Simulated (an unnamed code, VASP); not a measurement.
## MgPtS3: VASP beside the unnamed code

```
Mg Pt S
1.0
     3.92415    0.00000    0.00000
    -1.96208    3.39842    0.00000
     0.00000    0.00000    8.14219
Mg Pt S
1 1 3
Direct
  0.00000 0.00000 0.00000
  0.33333 0.66667 0.50000
  0.00000 0.00000 0.36020
  0.00000 0.00000 0.63980
  0.66667 0.33333 0.00000
```

Alike in both runs: functional PBE; k mesh 3 × 3 × 2; occupations gaussian, width 0.15 eV; no spin polarisation.

The unnamed code relaxed the structure, and its values are those at the end. VASP's run is a single point on that final structure, the one shown.

|  | VASP | unnamed code |
| --- | --- | --- |
| version | VASP 6.6.1 | unnamed code |
| potentials or method | VASP PAW PBE potentials, release 64 (Mg_sv, Pt_sv_GW, S) | scalar-relativistic, plane waves, PAW |
| plane-wave cutoff (eV) | 840 | 420 |
| valence electrons in the cell | 46 | 46 |

|  | VASP | unnamed code | unnamed code less VASP |
| --- | --- | --- | --- |
| gap on the k mesh at the Fermi level (eV) | none | none | - |
| pressure (GPa) | 0.0 | 0.1 | +0.17 |
| rms of the force components (eV/Å) | 0.050 | 0.022 | -0.0276 |

A gap of «none» marks a metal or a gap that the smearing closes.

The k mesh is coarse, so the values compare programs but aren't converged. Spin-orbit coupling is off throughout.

Cost of the runs:

|  | VASP | unnamed code |
| --- | --- | --- |
| wall time | not given | 26 s |
| run on | 1 core | 1 thread |
| processor | Intel Xeon Platinum 8259CL (Skylake/Cascade Lake) | Intel Xeon Platinum 8175M (Skylake/Cascade Lake) |
| launch command | `mpirun -np 1 vasp_std > vasp.out` | `dft run input.yaml --threads 1 --pin off --max-ram 2560MiB --backend cpu --events-out ev --progress --plain --runs-dir out` |

Each run was timed once on a shared host, so it is rough. The unnamed code's time covers its whole relaxation, of 7 steps. The unnamed code was a development build. These times show the scale of the cost.
